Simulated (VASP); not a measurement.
Set up this calculation in VASP 6.6.1, as the native input.

* Task: single point
* Functional: PBEsol
* Potentials or basis: VASP PAW PBE potentials, release 64 (Li_sv)
* Cutoff: 750 eV
* k mesh: 15 × 15 × 15
* Occupations: fermi-dirac, width 0.1 eV
* Spin: no spin polarisation
* Dipole correction: no
* Further INCAR settings: ALGO = Normal; EDIFF = 1e-06; NBANDS = 8

The structure of Li lies in POSCAR:

```
Li
1.0
    2.7348573136      0.0000000000      0.0000000000
    0.0000000000      2.7348573136      0.0000000000
    0.0000000000      0.0000000000      2.7348573136
Li
1
Direct
    0.0000000000      0.0000000000      0.0000000000
```

This isn't the form of Li at room conditions, which is bcc.

These files were run (other wordings do the same):

INCAR

```
SYSTEM = Li
PREC = Accurate
ENCUT = 750
EDIFF = 1E-6
ISMEAR = -1
SIGMA = 0.1
LREAL = .False.
LASPH = .True.
NELM = 120
ALGO = Normal
ISIF = 2
LWAVE = .False.
LCHARG = .True.
GGA = PS
LELF = .True.
LVHAR = .True.
NBANDS = 8
GGA_COMPAT = .False.
```

KPOINTS

```
Automatic mesh
0
Gamma
  15 15 15
  0 0 0
```

Potentials or basis: VASP PAW PBE potentials, release 64 (Li_sv).

Command:

```sh
$ cat potpaw_PBE.64/Li_sv/POTCAR > POTCAR
$ mpirun -np 1 vasp_std > vasp.out
```

It gave:

```json
{
  "Pressure": "-0.1 GPa",
  "Band gap on the k mesh": "zero (an odd number of electrons rules out a gap without spin polarisation)"
}
```

Caveat: the PAW data sets were made with another functional, which shifts forces and pressure a little.

It took 8.4 s on 1 thread of Intel Xeon 8481C (shared host), peak memory 0.15 GiB.
